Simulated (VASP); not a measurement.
# SiC31 (a cell with a defect) in VASP: single point with PBEsol

Aim: the single point of SiC31 (a cell with a defect) with PBEsol.

Everything below comes from runs of VASP 6.6.1. Logs are shortened: lines on timing, memory, paths and dates and some standing lists are left out, and cuts for length are marked.

## (1) The cell of the first run

The cell holds a defect, 64 atoms: a = 7.108 Å, b = 7.108 Å, c = 7.108 Å, α = 90.00°, β = 90.00°, γ = 90.00°.

## (2) Single point, PBEsol

The input, INCAR:

```
  PREC = Accurate
  ENCUT = 520
  EDIFF = 1E-6
  ISMEAR = -1
  SIGMA = 0.05
  LREAL = Auto
  LASPH = True
  NELM = 120
  ALGO = Normal
  ISIF = 2
  LWAVE = False
  LCHARG = True
  GGA = PS
  LELF = True
  LVHAR = True
  NBANDS = 166
  ISYM = 0
  GGA_COMPAT = False
```

The input, KPOINTS:

```
Automatic mesh
0
Gamma
  1 1 1
  0.25 0.25 0.25
```

The input, POSCAR:

```
SiC31
1.0
    7.1076060000      0.0000000000      0.0000000000
    0.0000000000      7.1076060000      0.0000000000
    0.0000000000      0.0000000000      7.1076060000
C Si
62 2
Direct
    0.0004020000      0.9995930000      0.9997640000
    0.0030020000      0.0021900000      0.5000990000
    0.0029980000      0.4999240000      0.0023630000
    0.0011030000      0.4998850000      0.5000570000
    0.5007340000      0.0021830000      0.0023590000
    0.5006960000      0.0002900000      0.5000590000
    0.5006900000      0.4998800000      0.0004650000
    0.1261090000      0.1252980000      0.1254720000
    0.1235130000      0.1226960000      0.6251330000
    0.1235070000      0.6249600000      0.1228680000
    0.1254100000      0.6250080000      0.6251800000
    0.6257720000      0.1226910000      0.1228670000
    0.6258210000      0.1245950000      0.6251830000
    0.6258130000      0.6250050000      0.1247750000
    0.2505500000      0.2497400000      0.0006690000
    0.2448700000      0.2440520000      0.5026390000
    0.2476980000      0.7497290000      0.0019650000
    0.2457660000      0.7547390000      0.4985140000
    0.7505420000      0.2468870000      0.0019710000
    0.7555520000      0.2449530000      0.4985210000
    0.7506290000      0.7498220000      0.0009870000
    0.7689880000      0.7681810000      0.4827230000
    0.3758780000      0.3750650000      0.1242480000
    0.3575340000      0.3567120000      0.6425080000
    0.3759690000      0.8779970000      0.1232690000
    0.3709640000      0.8799290000      0.6267170000
    0.8788120000      0.3751570000      0.1232720000
    0.8807450000      0.3701500000      0.6267220000
    0.8759580000      0.8751490000      0.1245630000
    0.8816510000      0.8808410000      0.6225970000
    0.2505500000      0.0004950000      0.2499120000
    0.2477010000      0.0017900000      0.7499040000
    0.2448560000      0.5024690000      0.2442210000
    0.2457670000      0.4983380000      0.7549140000
    0.7505410000      0.0017930000      0.2470600000
    0.7506320000      0.0008110000      0.7499960000
    0.7555470000      0.4983370000      0.2451330000
    0.7689850000      0.4825510000      0.7683510000
    0.3758800000      0.1240700000      0.3752390000
    0.3759700000      0.1230950000      0.8781760000
    0.3575160000      0.6423500000      0.3568870000
    0.3709590000      0.6265430000      0.8801070000
    0.8788140000      0.1230970000      0.3753340000
    0.8759600000      0.1243920000      0.8753220000
    0.8807420000      0.6265480000      0.3703260000
    0.8816450000      0.6224240000      0.8810140000
    0.0013090000      0.2497420000      0.2499150000
    0.0026060000      0.2468860000      0.7499010000
    0.0026010000      0.7497280000      0.2470570000
    0.0016250000      0.7498220000      0.7499950000
    0.5032770000      0.2440410000      0.2442230000
    0.4991610000      0.2449520000      0.7549180000
    0.4991520000      0.7547370000      0.2451340000
    0.4833710000      0.7681610000      0.7683370000
    0.1248880000      0.3750680000      0.3752420000
    0.1239020000      0.3751570000      0.8781730000
    0.1239030000      0.8779990000      0.3753310000
    0.1252030000      0.8751490000      0.8753220000
    0.6431440000      0.3567020000      0.3568910000
    0.6273600000      0.3701460000      0.8801120000
    0.6273590000      0.8799350000      0.3703250000
    0.6232330000      0.8808270000      0.8810060000
    0.4833950000      0.4826010000      0.4827500000
    0.6431020000      0.6422690000      0.6424330000
```

Potentials or basis: VASP PAW PBE potentials, release 64 (C, Si).

Run with:

```bash
> cat potpaw_PBE.64/C/POTCAR potpaw_PBE.64/Si/POTCAR > POTCAR
> mpirun -np 1 vasp_std > vasp.out
```

OUTCAR:

```text
PREC = Accurate
   ENCUT = 520
   EDIFF = 1E-6
   ISMEAR = -1
   LREAL = Auto
   LASPH = True
   NELM = 120
   ISIF = 2
   GGA = PS
   ISYM = 0

 ion  position               nearest neighbor table
   1  0.000  1.000  1.000-  44 1.53  29 1.53  58 1.53   8 1.55
   2  0.003  0.002  0.500-  30 1.50   9 1.50  43 1.52  57 1.52
   3  0.003  0.500  0.002-  46 1.50  10 1.50  56 1.52  27 1.52
   4  0.001  0.500  0.500-  55 1.53  11 1.54  45 1.55  28 1.55
   5  0.501  0.002  0.002-  62 1.50  12 1.50  40 1.52  25 1.52
   6  0.501  0.000  0.500-  39 1.53  13 1.54  26 1.55  61 1.55
   7  0.501  0.500  0.000-  23 1.53  14 1.54  42 1.55  60 1.55
   8  0.126  0.125  0.125-  31 1.53  15 1.53  47 1.53   1 1.55
   9  0.124  0.123  0.625-  16 1.50   2 1.50  48 1.52  32 1.52
  10  0.124  0.625  0.123-  33 1.50   3 1.50  49 1.52  17 1.52
  11  0.125  0.625  0.625-  50 1.53   4 1.54  18 1.55  34 1.55
  12  0.626  0.123  0.123-  51 1.50   5 1.50  35 1.52  19 1.52
  13  0.626  0.125  0.625-  36 1.53   6 1.54  20 1.55  52 1.55
  14  0.626  0.625  0.125-  21 1.53   7 1.54  53 1.55  37 1.55
  15  0.251  0.250  0.001-   8 1.53  23 1.54  40 1.54  56 1.54
  16  0.245  0.244  0.503-   9 1.50  24 1.51  39 1.55  55 1.55  63 2.40
  17  0.248  0.750  0.002-  42 1.51  10 1.52  58 1.54  25 1.55
  18  0.246  0.755  0.499-  41 1.51  57 1.51  11 1.55  26 1.55  63 2.57
  19  0.751  0.247  0.002-  60 1.51  12 1.52  44 1.54  27 1.55
  20  0.756  0.245  0.499-  59 1.51  43 1.51  13 1.55  28 1.55  63 2.57
  21  0.751  0.750  0.001-  14 1.53  29 1.54  62 1.55  46 1.55
  22  0.769  0.768  0.483-  30 1.51  61 1.51  45 1.51  64 1.70
[... 22 lines left out ...]
  45  0.881  0.627  0.370-  22 1.51  49 1.51   4 1.55  37 1.55  64 2.57
  46  0.882  0.622  0.881-   3 1.50  38 1.51  21 1.55  50 1.55  64 2.40
  47  0.001  0.250  0.250-   8 1.53  55 1.54  27 1.54  43 1.54
  48  0.003  0.247  0.750-  28 1.51   9 1.52  44 1.54  56 1.55
  49  0.003  0.750  0.247-  45 1.51  10 1.52  29 1.54  57 1.55
  50  0.002  0.750  0.750-  11 1.53  58 1.54  30 1.55  46 1.55
  51  0.503  0.244  0.244-  12 1.50  59 1.51  39 1.55  23 1.55  63 2.40
  52  0.499  0.245  0.755-  24 1.51  40 1.51  13 1.55  60 1.55  63 2.57
  53  0.499  0.755  0.245-  41 1.51  25 1.51  14 1.55  61 1.55  63 2.57
  54  0.483  0.768  0.768-  62 1.51  26 1.51  42 1.51  64 1.70
  55  0.125  0.375  0.375-   4 1.53  47 1.54  33 1.55  16 1.55
  56  0.124  0.375  0.878-  34 1.51   3 1.52  15 1.54  48 1.55
  57  0.124  0.878  0.375-  18 1.51   2 1.52  31 1.54  49 1.55
  58  0.125  0.875  0.875-   1 1.53  50 1.54  32 1.54  17 1.54
  59  0.643  0.357  0.357-  51 1.51  20 1.51  37 1.51  63 1.70
  60  0.627  0.370  0.880-  38 1.51  19 1.51   7 1.55  52 1.55  64 2.57
  61  0.627  0.880  0.370-  22 1.51  35 1.51   6 1.55  53 1.55  64 2.57
  62  0.623  0.881  0.881-   5 1.50  54 1.51  21 1.55  36 1.55  64 2.40
  63  0.483  0.483  0.483-  41 1.70  59 1.70  24 1.70  64 1.97  33 2.40  16 2.40  51 2.40  53 2.57
                            18 2.57  37 2.57  34 2.57  20 2.57  52 2.57
  64  0.643  0.642  0.642-  22 1.70  38 1.70  54 1.70  63 1.97  30 2.40  46 2.40  62 2.40  45 2.57
                            28 2.57  61 2.57  26 2.57  60 2.57  42 2.57

IMPORTANT INFORMATION: All symmetrisations will be switched off!
NOSYMM: (Re-)initialisation of all symmetry stuff for point group C_1.

----------------------------------------------------------------------------------------

                                     Primitive cell

  volume of cell :     359.0625

  direct lattice vectors                    reciprocal lattice vectors
     7.107606000  0.000000000  0.000000000     0.140694349  0.000000000  0.000000000
     0.000000000  7.107606000  0.000000000     0.000000000  0.140694349  0.000000000
     0.000000000  0.000000000  7.107606000     0.000000000  0.000000000  0.140694349

  length of vectors
     7.107606000  7.107606000  7.107606000     0.140694349  0.140694349  0.140694349

  position of ions in fractional coordinates (direct lattice)
     0.000402000  0.999593000  0.999764000
     0.003002000  0.002190000  0.500099000
     0.002998000  0.499924000  0.002363000
     0.001103000  0.499885000  0.500057000
     0.500734000  0.002183000  0.002359000
     0.500696000  0.000290000  0.500059000
[... 56 lines left out ...]
     0.483395000  0.482601000  0.482750000
     0.643102000  0.642269000  0.642433000

  ion indices of the primitive-cell ions
   primitive index   ion index
                 1           1
                 2           2
                 3           3
                 4           4
                 5           5
                 6           6
[... 56 lines left out ...]
                63          63
                64          64

----------------------------------------------------------------------------------------

 KPOINTS: Automatic mesh

Automatic generation of k-mesh.
 Grid dimensions read from file:
 generate k-points for:    1    1    1

 Generating k-lattice:

  Cartesian coordinates                     Fractional coordinates (reciprocal lattice)
     0.140694349  0.000000000  0.000000000     1.000000000  0.000000000  0.000000000
     0.000000000  0.140694349  0.000000000     0.000000000  1.000000000  0.000000000
     0.000000000  0.000000000  0.140694349     0.000000000  0.000000000  1.000000000

  Length of vectors
     0.140694349  0.140694349  0.140694349

  Shift w.r.t. Gamma in fractional coordinates (k-lattice)
     0.250000000  0.250000000  0.250000000

 Subroutine IBZKPT returns following result:
 ===========================================

 Found      4 irreducible k-points:

 Following reciprocal coordinates:
            Coordinates               Weight
  0.250000  0.250000  0.250000      2.000000
 -0.250000  0.250000  0.250000      2.000000
 -0.250000 -0.250000  0.250000      2.000000
  0.250000 -0.250000  0.250000      2.000000
   k-points           NKPTS =      4   k-points in BZ     NKDIM =      4   number of bands    NBANDS=    166
   number of dos      NEDOS =    301   number of ions     NIONS =     64
   total plane-waves  NPLWV = 157464
   dimension x,y,z NGX =    54 NGY =   54 NGZ =   54
   dimension x,y,z NGXF=   108 NGYF=  108 NGZF=  108
   ions per type =              62   2
   NGX,Y,Z   is equivalent  to a cutoff of  12.63, 12.63, 12.63 a.u.
   NGXF,Y,Z  is equivalent  to a cutoff of  25.26, 25.26, 25.26 a.u.
 SYSTEM =  unknown system
   PREC   = accura    normal or accurate (medium, high low for compatibility)
   ISTART =      0    job   : 0-new  1-cont  2-samecut
   ICHARG =      2    charge: 1-file 2-atom 10-const
   ISPIN  =      1    spin polarized calculation?
   LNONCOLLINEAR =      F non collinear calculations
   LSORBIT =      F    spin-orbit coupling
   LASPH  =      T    aspherical Exc in radial PAW
   ENCUT  =  520.0 eV  38.22 Ry    6.18 a.u.  13.22 13.22 13.22*2*pi/ulx,y,z
   NELM   =    120;   NELMIN=  2; NELMDL= -5     # of ELM steps
   EDIFF  = 0.1E-05   stopping-criterion for ELM
   LREAL  =      T    real-space projection
   EDIFFG = 0.1E-04   stopping-criterion for IOM
   NSW    =      0    number of steps for IOM
   IBRION =     -1    ionic relax: 0-MD 1-quasi-New 2-CG
   NFREE  =      0    steps in history (QN), initial steepest desc. (CG)
   ISIF   =      2    stress and relaxation
   ISYM   =      0    0-nonsym 1-usesym 2-fastsym
   POTIM  = 0.5000    time-step for ionic-motion
   TEBEG  =    0.0;   TEEND  =   0.0 temperature during run
   PSTRESS=    0.0 pullay stress
   NELECT =     256.0000    total number of electrons
   NUPDOWN=      -1.0000    fix difference up-down
   EMIN   =  10.00;   EMAX   =-10.00  energy-range for DOS
   EFERMI =   0.00;   METHOD = LEGACY
   ISMEAR =    -1;   SIGMA  =   0.05  broadening in eV -4-tet -1-fermi 0-gaus
   EFERMI_NEDOS =   21; number of points for ismear=-14 and -15
   IALGO  =     38    algorithm
   IMIX   =      4    mixing-type and parameters
     AMIX     =   0.40;   BMIX     =  1.00
     AMIX_MAG =   1.60;   BMIX_MAG =  1.00
  volume/ion in A,a.u.               =       5.61        37.86
  Fermi-wavevector in a.u.,A,eV,Ry     =   1.462508  2.763739 29.101890  2.138929
  Thomas-Fermi vector in A             =   2.578713
   LORBIT       =      0    0 simple, 1 ext, 2 COOP (PROOUT), +10 PAW based schemes
   GGA     = PS    functional components
   LHFCALC =     F    Hartree Fock is set to
   AEXX    =    0.0000 exact exchange contribution
   IVDW    =     0    specifies the selected vdW correction
   LEPSILON=     F    determine dielectric tensor
   LRPA    =     F    only Hartree local field effects (RPA)
 non-spin polarized calculation
  energy-cutoff  :      520.00
  volume of cell :      359.06
 maximum number of plane-waves:      9651
 NGX is ok and might be reduce to    54

 number of electron     256.0000005 magnetization

 Free energy of the ion-electron system (eV)
  ---------------------------------------------------
  ext. energy  EPLUGINS =         0.00000000
  ---------------------------------------------------
  free energy    TOTEN  =      -596.29529042 eV

  energy without entropy =     -596.29529042  energy(sigma->0) =     -596.29529042

 E-fermi :  12.2388     XC(G=0): -13.5543

 val. band max:       10.9970868862   @ k =   0.2500  -0.2500   0.2500
 cond. band min:      14.8658678374   @ k =   0.2500   0.2500   0.2500
 fundamental gap:      3.8687809512
 Fermi energy:        12.2387842719

 k-point     1 :       0.2500    0.2500    0.2500
  band No.  band energies     occupation
      1     -11.0116      2.00000
      2      -9.9528      2.00000
      3      -9.9526      2.00000
      4      -9.6170      2.00000
      5      -8.8054      2.00000
      6      -8.8053      2.00000
[... 561 lines left out ...]
    139      16.7003      0.00000
    140      16.7728      0.00000
 [bands above 140 left out]

------------------------ aborting loop because EDIFF is reached ----------------------------------------

  FORCE on cell =-STRESS in cart. coord.  units (eV):
  Direction    XX          YY          ZZ          XY          YZ          ZX
  --------------------------------------------------------------------------------------
  -------------------------------------------------------------------------------------
  Total       55.1429995     55.1357624     55.1212121     -1.5750927     -1.5739161     -1.5557930
  in kB      246.0542848    246.0219919    245.9570671     -7.0282414     -7.0229910     -6.9421240
  external PRESSURE =     246.0111146 kB  Pullay stress =       0.0000000 kB

 VOLUME and BASIS-vectors are now :
 -----------------------------------------------------------------------------
  energy-cutoff  :      520.00
  volume of cell :      359.06
      direct lattice vectors                 reciprocal lattice vectors
     7.107606000  0.000000000  0.000000000     0.140694349  0.000000000  0.000000000
     0.000000000  7.107606000  0.000000000     0.000000000  0.140694349  0.000000000
     0.000000000  0.000000000  7.107606000     0.000000000  0.000000000  0.140694349

 POSITION                                       TOTAL-FORCE (eV/Angst)
 -----------------------------------------------------------------------------------
      0.00286      7.10471      7.10593         0.072161      0.084597      0.084650
      0.02134      0.01557      3.55451         0.068466      0.069949      0.067034
      0.02131      3.55326      0.01680         0.068048      0.064792      0.069792
      0.00784      3.55299      3.55421         0.058432      0.059097      0.053909
      3.55902      0.01552      0.01677         0.070820      0.068249      0.066041
      3.55875      0.00206      3.55422         0.044077      0.067685      0.051780
[... 56 lines left out ...]
      3.43578      3.43014      3.43120         0.169943      0.166696      0.170164
      4.57092      4.56499      4.56616        -0.165780     -0.167940     -0.162429
 -----------------------------------------------------------------------------------
    total drift:                                0.011743     -0.007738     -0.012568

  FREE ENERGIE OF THE ION-ELECTRON SYSTEM (eV)
  ---------------------------------------------------
  free  energy   TOTEN  =      -596.2952904176 eV

  energy  without entropy=     -596.2952904176  energy(sigma->0) =     -596.29529042
```

It took 6.4 min on 1 thread of Intel Xeon (Emerald Rapids), shared host; peak memory 0.46 GiB.

What came out:

```yaml
Free_energy: -596.2953 eV
Pressure: 24.6 GPa
Largest_force: 0.293 eV/Å
Band_gap_on_the_k_mesh: 3.87 eV
```

Forces in eV/Å, atoms in the order of the input:
```
C    0.072  0.085  0.085
C    0.068  0.070  0.067
C    0.068  0.065  0.070
C    0.058  0.059  0.054
C    0.071  0.068  0.066
C    0.044  0.068  0.052
C    0.047  0.056  0.067
C   -0.085 -0.077 -0.078
C   -0.064 -0.060 -0.072
C   -0.065 -0.072 -0.062
C   -0.070 -0.051 -0.052
C   -0.071 -0.064 -0.061
C   -0.057 -0.068 -0.051
C   -0.056 -0.053 -0.066
C    0.074  0.069  0.059
C    0.003  0.001  0.135
C    0.071  0.093  0.074
C    0.099  0.013  0.075
C    0.093  0.073  0.072
C    0.012  0.098  0.073
C    0.069  0.063  0.049
C    0.137  0.129 -0.002
C   -0.058 -0.057 -0.058
C   -0.127 -0.126 -0.004
C   -0.084 -0.077 -0.075
C   -0.013 -0.099 -0.082
C   -0.075 -0.083 -0.072
C   -0.100 -0.016 -0.081
C   -0.064 -0.066 -0.069
C   -0.011 -0.007 -0.137
C    0.072  0.059  0.071
C    0.070  0.073  0.094
C    0.004  0.136  0.005
C    0.100  0.074  0.012
C    0.092  0.071  0.074
C    0.069  0.047  0.065
C    0.013  0.072  0.098
C    0.135 -0.004  0.130
C   -0.059 -0.059 -0.058
C   -0.083 -0.074 -0.077
C   -0.125 -0.009 -0.128
C   -0.012 -0.081 -0.101
C   -0.075 -0.072 -0.083
C   -0.065 -0.070 -0.064
C   -0.098 -0.080 -0.016
C   -0.011 -0.135 -0.009
C    0.060  0.069  0.071
C    0.074  0.077  0.094
C    0.077  0.095  0.074
C    0.051  0.064  0.065
C    0.132  0.008  0.008
C    0.075  0.104  0.010
C    0.076  0.016  0.103
C    0.001  0.129  0.130
C   -0.055 -0.061 -0.067
C   -0.069 -0.086 -0.078
C   -0.069 -0.078 -0.086
C   -0.066 -0.070 -0.070
C   -0.003 -0.125 -0.131
C   -0.080 -0.015 -0.101
C   -0.080 -0.102 -0.015
C   -0.140 -0.005 -0.006
Si   0.170  0.167  0.170
Si  -0.166 -0.168 -0.162
```

Stress tensor (GPa, compression positive):
```
24.61 -0.70 -0.69
-0.70 24.60 -0.70
-0.69 -0.70 24.60
```

Caveat: the PAW data sets were made with another functional, which shifts forces and pressure a little.
